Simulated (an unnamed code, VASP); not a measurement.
## One calculation of Ca, two programs

File INCAR:

```
PREC = Accurate
ENCUT = 520
EDIFF = 1E-6
ISMEAR = -1
SIGMA = 0.05
LREAL = F
LASPH = T
NELM = 80
ALGO = Normal
ISIF = 2
LWAVE = F
LCHARG = F
GGA = CA
NBANDS = 17
```

File KPOINTS:

```
regular mesh
0
Gamma
  12 12 6
```

Contents of POSCAR:

```
Ca
1.0
    3.3019063194      0.0000000000      0.0000000000
   -1.6509531597      2.8595347535      0.0000000000
    0.0000000000      0.0000000000      5.5108383390
Ca
2
Direct
    0.3333333333      0.6666666667      0.2500000000
    0.6666666667      0.3333333333      0.7500000000
```

Input for the unnamed code:

```yaml
crystal:
  lattice:
    - [3.3019063194, 0.0, 0.0]
    - [-1.6509531597, 2.8595347535, 0.0]
    - [0.0, 0.0, 5.510838339]
  atoms:
    - { symbol: Ca, position: [0.3333333333, 0.6666666667, 0.25] }
    - { symbol: Ca, position: [0.6666666667, 0.3333333333, 0.75] }
kpoints:
  mp_grid: { grid: [12, 12, 6] }
scf:
  occupations: { method: fermi_dirac, width: 0.05 }
hamiltonian:
  xc: lda
  pseudopotentials: { kind: paw }
output:
  forces: true
  stress: true
  eigenvalues: true
  populations: true
```

Change from the starting cell: volume scaled by 0.68, PAW files.

Alike in both runs: task single point; functional LDA; k mesh 12 × 12 × 6; occupations fermi-dirac, width 0.05 eV; no spin polarisation.

|  | VASP | unnamed code |
| --- | --- | --- |
| version | VASP 6.6.1 | unnamed code |
| potentials or method | VASP PAW LDA potentials, release 64 (Ca_sv) | PAW with the unnamed code's default frozen-core files, scalar-relativistic |
| plane-wave cutoff (eV) | 520 | 420 |
| valence electrons in the cell | 20 | 20 |

The unnamed code gave:

* pressure (GPa): 12.8
* traceless stress, the component that is largest in VASP (GPa): 0.07

Estimate VASP's values.

pressure (GPa): 12.9; traceless stress, the component that is largest in VASP (GPa): 0.07.

LDA's correlation is that of Perdew and Zunger in VASP and of Perdew and Wang (1992) in the unnamed code.

Time and hardware:

|  | unnamed code | VASP |
| --- | --- | --- |
| wall time | 3.3 s | not given |
| run on | 1 thread | 1 core |
| processor | Arm Neoverse V1 | Intel Xeon Platinum 8259CL (Skylake/Cascade Lake) |
| launch command | `dft run input.yaml --threads 1 --pin off --max-ram 2048MiB --backend cpu --events-out ev --progress --plain --runs-dir out` | `mpirun -np 1 vasp_std > vasp.out` |

Each run was timed once on a host shared with other jobs, which can slow it. A run may also have computed things that aren't shown. The unnamed code was a development build. These times show the scale of the cost.
